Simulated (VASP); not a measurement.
Write the native input for VASP 6.6.1 that does the following.

| Item | Value |
| --- | --- |
| Task | single point |
| Functional | PBE |
| Potentials or basis | VASP PAW PBE potentials, release 64 (Fe, Cu) |
| Cutoff | 520 eV |
| k mesh | 12 × 12 × 7 |
| Occupations | fermi-dirac, width 0.03 eV |
| Spin | no spin polarisation |
| Dipole correction | no |
| k mesh for the DOS | 18 × 18 × 11 |
| Occupations for the DOS | tetrahedron |
| Further INCAR settings | ALGO = Normal; EDIFF = 1e-07 |

The system is FeCu.

```
CELL_PARAMETERS angstrom
1.43827 -1.98793 0.00000
1.43827 1.98793 0.00000
0.00000 0.00000 4.13814
ATOMIC_POSITIONS crystal
Fe 0.00000 0.00000 0.00000
Cu 0.50000 0.50000 0.50000
```

One way to write it, as run:

POSCAR

```
FeCu
1.0
    1.4382720000     -1.9879340000      0.0000000000
    1.4382720000      1.9879340000      0.0000000000
    0.0000000000      0.0000000000      4.1381350000
Fe Cu
1 1
Direct
    0.0000000000      0.0000000000      0.0000000000
    0.5000000000      0.5000000000      0.5000000000
```

INCAR.step1

```
PREC = Accurate
ENCUT = 520
EDIFF = 1E-7
ISMEAR = -1
SIGMA = 0.03
LREAL = F
LASPH = T
NELM = 80
ALGO = Normal
ISIF = 2
LWAVE = F
LCHARG = T
LMAXMIX = 4
GGA = PE
NBANDS = 16
```

KPOINTS.step1

```
regular mesh
0
Gamma
  12 12 7
```

INCAR.step2

```
PREC = Accurate
ENCUT = 520
EDIFF = 1E-7
ISMEAR = -5
SIGMA = 0.03
LREAL = F
LASPH = T
NELM = 80
ALGO = Normal
ISIF = 2
LWAVE = F
LCHARG = F
LMAXMIX = 4
GGA = PE
LORBIT = 11
NEDOS = 2001
ICHARG = 11
```

KPOINTS.step2

```
regular mesh
0
Gamma
  18 18 11
```

Potentials or basis: VASP PAW PBE potentials, release 64 (Fe, Cu).

The run is started by

```sh
$ cat potpaw_PBE.64/Fe/POTCAR potpaw_PBE.64/Cu/POTCAR > POTCAR
$ cp INCAR.step1 INCAR
$ cp KPOINTS.step1 KPOINTS
$ mpirun -np 1 vasp_std > vasp.out
$ cp INCAR.step2 INCAR
$ cp KPOINTS.step2 KPOINTS
$ mpirun -np 1 vasp_std > vasp.out
```

Results of the run:

```json
{
  "Valence electrons inside the program's atomic spheres": "Fe 7.14; Cu 10.03"
}
```

Caveat: the run has no spin polarisation.

It took 81 s on 1 thread of AMD EPYC 9R45 96-Core Processor (Zen 5), with other jobs on the host, peak memory 0.28 GiB.
